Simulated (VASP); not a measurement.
A run of VASP 6.6.1:

Contents of INCAR:

```
  PREC = Accurate
  ENCUT = 520
  EDIFF = 1E-6
  ISMEAR = 0
  SIGMA = 0.05
  LREAL = False
  LASPH = True
  NELM = 100
  ALGO = Fast
  ISIF = 2
  LWAVE = False
  LCHARG = True
  GGA = PE
  LELF = True
  LVHAR = True
  NBANDS = 18
```

Contents of KPOINTS:

```
Automatic mesh
0
Gamma
  8 8 8
```

POSCAR

```
AcS2
1.0
    0.0000000000      3.7043927010      3.7043927010
    3.7043927010      0.0000000000      3.7043927010
    3.7043927010      3.7043927010      0.0000000000
Ac S
1 2
Direct
    0.0000000000      0.0000000000      0.0000000000
    0.2500000000      0.2500000000      0.2500000000
    0.7500000000      0.7500000000      0.7500000000
```

Potentials or basis: VASP PAW PBE potentials, release 64 (Ac, S).

Command:

```console
$ cat potpaw_PBE.64/Ac/POTCAR potpaw_PBE.64/S/POTCAR > POTCAR
$ mpirun -np 1 vasp_std > vasp.out
```

Hardware: 1 thread of Intel(R) Xeon(R) Platinum 8259CL CPU @ 2.50GHz (Skylake/Cascade Lake), with other jobs on the host.

Task: Estimate the wall time of this run.

Result: Wall time 110 s on 1 thread of Intel(R) Xeon(R) Platinum 8259CL CPU @ 2.50GHz (Skylake/Cascade Lake) (shared host), peak memory 0.28 GiB. Counts: scf iterations 24, k points 29.
